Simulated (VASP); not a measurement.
# Te2MoPtS2 (an interface model) in VASP: single point with PBEsol

Aim: the single point of Te2MoPtS2 (an interface model) with PBEsol.

Program: VASP 6.6.1. These are calculated values, not measurements. Logs are shortened: lines on timing, memory, paths and dates and some standing lists are left out, and cuts for length are marked.

**1. The cell of the first run**

The cell holds layers of an interface, 6 atoms: a = 3.513 Å, b = 3.513 Å, c = 24.680 Å, α = 90.00°, β = 90.00°, γ = 120.00°.

**2. Single point, PBEsol**

File INCAR:

```
  PREC = Accurate
  ENCUT = 400
  EDIFF = 1E-6
  ISMEAR = 0
  SIGMA = 0.04
  LREAL = False
  LASPH = True
  NELM = 120
  ALGO = Normal
  ISIF = 2
  LWAVE = False
  LCHARG = False
  LDIPOL = True
  IDIPOL = 3
  DIPOL = 0.5 0.5 0.512
  GGA = PS
  NBANDS = 33
  GGA_COMPAT = False
  NELMDL = -8
```

File KPOINTS:

```
regular mesh
0
Gamma
  12 12 1
```

File POSCAR:

```
Te2MoPtS2
1.0
    3.5134212955      0.0000000000      0.0000000000
   -1.7567106478      3.0427120961      0.0000000000
    0.0000000000      0.0000000000     24.6800000000
Te Mo S Pt
2 1 2 1
Direct
    0.6666666667      0.3333333333      0.3127796239
    0.6666666667      0.3333333333      0.4583445362
    0.3333333333      0.6666666667      0.3854703339
    0.3333333333      0.6666666667      0.5880351937
    0.0000000000      0.0000000000      0.6879055365
    0.6666666667      0.3333333333      0.6379672069
```

Potentials or basis: VASP PAW PBE potentials, release 64 (Te, Mo_sv, S, Pt).

On the command line:

```sh
$ cat potpaw_PBE.64/Te/POTCAR potpaw_PBE.64/Mo_sv/POTCAR potpaw_PBE.64/S/POTCAR potpaw_PBE.64/Pt/POTCAR > POTCAR
$ mpirun -np 1 vasp_std > vasp.out
```

OUTCAR:

```text
PREC = Accurate
   ENCUT = 400
   EDIFF = 1E-6
   ISMEAR = 0
   LREAL = False
   LASPH = True
   NELM = 120
   ISIF = 2
   GGA = PS
   NELMDL = -8

 ion  position               nearest neighbor table
   1  0.667  0.333  0.313-   3 2.71   3 2.71   3 2.71   2 3.59
   2  0.667  0.333  0.458-   3 2.71   3 2.71   3 2.71   1 3.59
   3  0.333  0.667  0.385-   1 2.71   1 2.71   1 2.71   2 2.71   2 2.71   2 2.71
   4  0.333  0.667  0.588-   6 2.37   6 2.37   6 2.37
   5  0.000  0.000  0.688-   6 2.37   6 2.37   6 2.37
   6  0.667  0.333  0.638-   4 2.37   4 2.37   4 2.37   5 2.37   5 2.37   5 2.37

  LATTYP: Found a hexagonal cell.
 ALAT       =     3.5134212955
 C/A-ratio  =     7.0244920618

  Lattice vectors:

 A1 = (   3.5134212955,   0.0000000000,   0.0000000000)
 A2 = (  -1.7567106478,   3.0427120961,   0.0000000000)
 A3 = (   0.0000000000,   0.0000000000,  24.6800000000)

Analysis of symmetry for initial positions (statically):
=====================================================================
 Subroutine PRICEL returns:
 Original cell was already a primitive cell.

 Routine SETGRP: Setting up the symmetry group for a
 hexagonal supercell.

 Subroutine GETGRP returns: Found  6 space group operations
 (whereof  6 operations were pure point group operations)
 out of a pool of 24 trial point group operations.

The static configuration has the point symmetry C_3v.

Analysis of symmetry for dynamics (positions and initial velocities):
=====================================================================
 Subroutine PRICEL returns:
 Original cell was already a primitive cell.

 Routine SETGRP: Setting up the symmetry group for a
 hexagonal supercell.

 Subroutine GETGRP returns: Found  6 space group operations
 (whereof  6 operations were pure point group operations)
 out of a pool of 24 trial point group operations.

The dynamic configuration has the point symmetry C_3v.

 Subroutine INISYM returns: Found  6 space group operations
 (whereof  6 operations are pure point group operations),
 and found     1 'primitive' translations

----------------------------------------------------------------------------------------

                                     Primitive cell

  volume of cell :     263.8373

  direct lattice vectors                    reciprocal lattice vectors
     3.513421296  0.000000000  0.000000000     0.284622855  0.164327082  0.000000000
    -1.756710648  3.042712096  0.000000000     0.000000000  0.328654164  0.000000000
     0.000000000  0.000000000 24.680000000     0.000000000  0.000000000  0.040518639

  length of vectors
[... 97 lines left out ...]
   EMIN   =  10.00;   EMAX   =-10.00  energy-range for DOS
   EFERMI =   0.00;   METHOD = LEGACY
   ISMEAR =     0;   SIGMA  =   0.04  broadening in eV -4-tet -1-fermi 0-gaus
   EFERMI_NEDOS =   21; number of points for ismear=-14 and -15
   IALGO  =     38    algorithm
   IMIX   =      4    mixing-type and parameters
     AMIX     =   0.40;   BMIX     =  1.00
     AMIX_MAG =   1.60;   BMIX_MAG =  1.00
  volume/ion in A,a.u.               =      43.97       296.74
  Fermi-wavevector in a.u.,A,eV,Ry     =   0.927634  1.752973 11.707870  0.860504
  Thomas-Fermi vector in A             =   2.053724
   LORBIT       =      0    0 simple, 1 ext, 2 COOP (PROOUT), +10 PAW based schemes
   GGA     = PS    functional components
   LHFCALC =     F    Hartree Fock is set to
   AEXX    =    0.0000 exact exchange contribution
   IVDW    =     0    specifies the selected vdW correction
   LEPSILON=     F    determine dielectric tensor
   LRPA    =     F    only Hartree local field effects (RPA)
 non-spin polarized calculation
 Gauss-broadening in eV      SIGMA  =   0.04
  energy-cutoff  :      400.00
  volume of cell :      263.84
 maximum number of plane-waves:      4820
 NGX is ok and might be reduce to    24
   NGX = 11   NGY = 11   NGZ = 81

 dipolmoment           0.000000      0.000000     -0.000647 electrons x Angstroem

 number of electron      48.0000005 magnetization

 dipolmoment           0.000000      0.000000      0.015790 electrons x Angstroem

 Free energy of the ion-electron system (eV)
  ---------------------------------------------------
  ext. energy  EPLUGINS =         0.00000000
  ---------------------------------------------------
  free energy    TOTEN  =       -36.60501493 eV

  energy without entropy =      -36.60501493  energy(sigma->0) =      -36.60501493

 E-fermi :   1.3579     XC(G=0):  -5.7129

 val. band max:        1.0485590420   @ k =   0.3333   0.3333   0.0000
 cond. band min:       1.7663145243   @ k =   0.2500   0.2500   0.0000
 fundamental gap:      0.7177554824
 Fermi energy:         1.3579346521

 k-point     1 :       0.0000    0.0000    0.0000
  band No.  band energies     occupation
      1     -59.4653      2.00000
      2     -33.6685      2.00000
      3     -33.5356      2.00000
      4     -33.5356      2.00000
      5     -14.3058      2.00000
      6     -12.0019      2.00000
[... 673 lines left out ...]
     32       6.3274      0.00000
     33       7.0165      0.00000

------------------------ aborting loop because EDIFF is reached ----------------------------------------

 vacuum level on the upper side and lower side of the slab       (xc-potential included)        -0.080        -0.331

  FORCE on cell =-STRESS in cart. coord.  units (eV):
  Direction    XX          YY          ZZ          XY          YZ          ZX
  --------------------------------------------------------------------------------------
  -------------------------------------------------------------------------------------
  Total       -0.0789336     -0.0789336     -0.0526942      0.0000000      0.0000000      0.0000000
  in kB       -0.4793317     -0.4793317     -0.3199904      0.0000000      0.0000000      0.0000000
  external PRESSURE =      -0.4262179 kB  Pullay stress =       0.0000000 kB

 VOLUME and BASIS-vectors are now :
 -----------------------------------------------------------------------------
  energy-cutoff  :      400.00
  volume of cell :      263.84
      direct lattice vectors                 reciprocal lattice vectors
     3.513421296  0.000000000  0.000000000     0.284622855  0.164327082  0.000000000
    -1.756710648  3.042712096  0.000000000     0.000000000  0.328654164  0.000000000
     0.000000000  0.000000000 24.680000000     0.000000000  0.000000000  0.040518639

 POSITION                                       TOTAL-FORCE (eV/Angst)
 -----------------------------------------------------------------------------------
      1.75671      1.01424      7.71940         0.000000      0.000000     -0.032226
      1.75671      1.01424     11.31194         0.000000     -0.000000      0.029018
     -0.00000      2.02847      9.51341        -0.000000      0.000000      0.000436
     -0.00000      2.02847     14.51271         0.000000     -0.000000      0.023305
      0.00000      0.00000     16.97751         0.000000     -0.000000     -0.021695
      1.75671      1.01424     15.74503         0.000000     -0.000000      0.001163
 -----------------------------------------------------------------------------------
    total drift:                                0.000000     -0.000000     -0.000359

  FREE ENERGIE OF THE ION-ELECTRON SYSTEM (eV)
  ---------------------------------------------------
  free  energy   TOTEN  =       -36.6050149279 eV

  energy  without entropy=      -36.6050149279  energy(sigma->0) =      -36.60501493

 vacuum level on the upper side and lower side of the slab         6.114         5.856
```

OSZICAR:

```text
N       E                     dE             d eps       ncg     rms          rms(c)
DAV:   1     0.257009250376E+03    0.25701E+03   -0.19772E+04  1550   0.971E+02
DAV:   2    -0.184501300446E+02   -0.27546E+03   -0.26363E+03  1602   0.223E+02
DAV:   3    -0.381106301944E+02   -0.19661E+02   -0.19064E+02  1579   0.566E+01
DAV:   4    -0.387330029834E+02   -0.62237E+00   -0.62031E+00  1676   0.107E+01
[... 20 lines left out ...]
DAV:  25    -0.366050073025E+02   -0.10097E-04   -0.47107E-07  1016   0.236E-03    0.202E-03
DAV:  26    -0.366050116633E+02   -0.43607E-05   -0.15801E-07   974   0.135E-03    0.168E-03
DAV:  27    -0.366050128845E+02   -0.12212E-05   -0.44812E-08   926   0.711E-04    0.919E-04
DAV:  28    -0.366050140687E+02   -0.11842E-05   -0.27334E-08   861   0.655E-04    0.324E-04
DAV:  29    -0.366050149279E+02   -0.85922E-06   -0.17012E-08   869   0.419E-04
   1 F= -.36605015E+02 E0= -.36605015E+02  d E =-.328331E-29
```

stdout:

```text
POSCAR found type information on POSCAR TeMoS Pt
 POSCAR found :  4 types and       6 ions
 scaLAPACK will be used
 -----------------------------------------------------------------------------
|                                                                             |
|                                                                             |
|     You enforced a specific xc type in the INCAR file but a different       |
|     I HOPE YOU KNOW WHAT YOU ARE DOING!                                     |
|                                                                             |
 -----------------------------------------------------------------------------

 LDA part: xc-table for (Slater+PW92), standard interpolation
 POSCAR, INCAR and KPOINTS ok, starting setup
 FFT: planning ... GRIDC
 FFT: planning ... GRID_SOFT
 FFT: planning ... GRID
 WAVECAR not read
 entering main loop
```

It took 2.9 min on 1 thread of Intel Xeon (Emerald Rapids), shared host; peak memory 0.37 GiB.

Results:

- Free energy: -36.6050 eV
- Largest force: 0.032 eV/Å
- Band gap on the k mesh: 0.72 eV (least direct gap 0.98 eV)

Forces in eV/Å, atoms in the order of the input:
```
Te   0.000  0.000 -0.032
Te   0.000  0.000  0.029
Mo   0.000  0.000  0.000
S    0.000  0.000  0.023
S    0.000  0.000 -0.022
Pt   0.000  0.000  0.001
```

Levels at points of the mesh, in eV from the valence-band top:
```tsv
k point	band 20	band 21	band 22	band 23	band 24	band 25	band 26	band 27	band 28	band 29
(0.00, 0.00, 0.00)	-1.34	-1.14	-0.84	-0.84	-0.24	2.22	2.22	3.23	3.23	3.54
(0.50, 0.00, 0.00)	-2.64	-2.29	-1.60	-0.74	-0.23	1.50	1.80	1.87	1.98	3.45
```

Caveat: the PAW data sets were made with another functional, which shifts forces and pressure a little; spin-orbit coupling is left out, which moves the levels of the heavy elements.
